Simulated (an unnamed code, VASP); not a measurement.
One calculation of SnSe, two programs

INCAR

```
PREC     = Accurate       # precision mode
ENCUT    = 520            # plane-wave cutoff, eV
EDIFF    = 1E-7           # SCF threshold, eV
ISMEAR   = 0              # smearing method
SIGMA    = 0.05           # smearing width, eV
LREAL    = F              # projectors in reciprocal space
LASPH    = T              # aspherical terms in the spheres
NELM     = 100            # most SCF steps
ALGO     = Normal         # electronic algorithm
ISIF     = 2              # what is computed and relaxed
LWAVE    = F              # write WAVECAR
LCHARG   = F              # write CHGCAR
LDIPOL   = T            
IDIPOL   = 3            
DIPOL    = 0.5 0.5 0.500
GGA      = PE             # functional
IVDW     = 12             # dispersion correction
NBANDS   = 72             # bands
```

Contents of KPOINTS:

```
regular mesh
0
Gamma
  8 8 1
```

The input POSCAR:

```
SnSe
1.0
    4.1675106249      0.0000000000      0.0000000000
    0.0000000000      4.3863231542      0.0000000000
    0.0000000000      0.0000000000     29.5213688552
Sn Se
6 6
Direct
    0.7500000000      0.9046583935      0.2540532601
    0.2500000000      0.4046583935      0.3570211134
    0.7500000000      0.5953416065      0.4485160733
    0.2500000000      0.0953416065      0.5514839267
    0.7500000000      0.9046583935      0.6429788866
    0.2500000000      0.4046583935      0.7459467399
    0.2500000000      0.4769666003      0.2639289507
    0.7500000000      0.9769666003      0.3471454229
    0.2500000000      0.0230333997      0.4583917639
    0.7500000000      0.5230333997      0.5416082361
    0.2500000000      0.4769666003      0.6528545771
    0.7500000000      0.9769666003      0.7360710493
```

Input for the unnamed code:

```yaml
crystal:
  lattice:
    - [4.1675106249, 0.0, 0.0]
    - [0.0, 4.3863231542, 0.0]
    - [0.0, 0.0, 29.5213688552]
  atoms:
    - { symbol: Sn, position: [0.75, 0.9046583935, 0.2540532601] }
    - { symbol: Se, position: [0.25, 0.4769666003, 0.2639289507] }
    - { symbol: Se, position: [0.75, 0.9769666003, 0.3471454229] }
    - { symbol: Sn, position: [0.25, 0.4046583935, 0.3570211134] }
    - { symbol: Sn, position: [0.75, 0.5953416065, 0.4485160733] }
    - { symbol: Se, position: [0.25, 0.0230333997, 0.4583917639] }
    - { symbol: Se, position: [0.75, 0.5230333997, 0.5416082361] }
    - { symbol: Sn, position: [0.25, 0.0953416065, 0.5514839267] }
    - { symbol: Sn, position: [0.75, 0.9046583935, 0.6429788866] }
    - { symbol: Se, position: [0.25, 0.4769666003, 0.6528545771] }
    - { symbol: Se, position: [0.75, 0.9769666003, 0.7360710493] }
    - { symbol: Sn, position: [0.25, 0.4046583935, 0.7459467399] }
basis:
  ecutwfc: 420
kpoints:
  mp_grid: { grid: [8, 8, 1] }
hamiltonian:
  xc: pbe
  dispersion: d3bj
scf:
  occupations: { method: gaussian, width: 0.05 }
output:
  forces: true
  stress: true
  eigenvalues: true
efield:
  axis: 3
  dipole_correction: true
```

Alike in both runs: task single point; functional PBE; dispersion D3(BJ); k mesh 8 × 8 × 1; occupations gaussian, width 0.05 eV; no spin polarisation.

|  | VASP | unnamed code |
| --- | --- | --- |
| version | VASP 6.6.1 | unnamed code |
| potentials or method | VASP PAW PBE potentials, release 64 (Sn_d, Se) | scalar-relativistic, plane waves, PAW |
| plane-wave cutoff (eV) | 520 | 420 |
| valence electrons in the cell | 120 | 180 |

VASP gave:

```
gap on the k mesh at the Fermi level (eV) : 0.72
least direct gap on the mesh (eV)         : 0.94
rms of the force components (eV/Å)        : 0.038
```

Q: What did the unnamed code give for the same quantities?

A: gap on the k mesh at the Fermi level (eV): 0.73; least direct gap on the mesh (eV): 0.95; rms of the force components (eV/Å): 0.039.

VASP's potentials hold 120 valence electrons a cell and the unnamed code's 180, so a difference there can come from the potentials and not from the codes.

Cost of the runs:

- unnamed code: 256 s of wall time on 1 thread of an Arm Neoverse V1, started by `dft run input.yaml --threads 1 --pin off --max-ram 2560MiB --backend cpu --events-out ev --progress --plain --runs-dir out`.

Each run was timed once on a host shared with other jobs, which can slow it. A time includes anything else that the run computed. The unnamed code was a development build. These times show the scale of the cost.
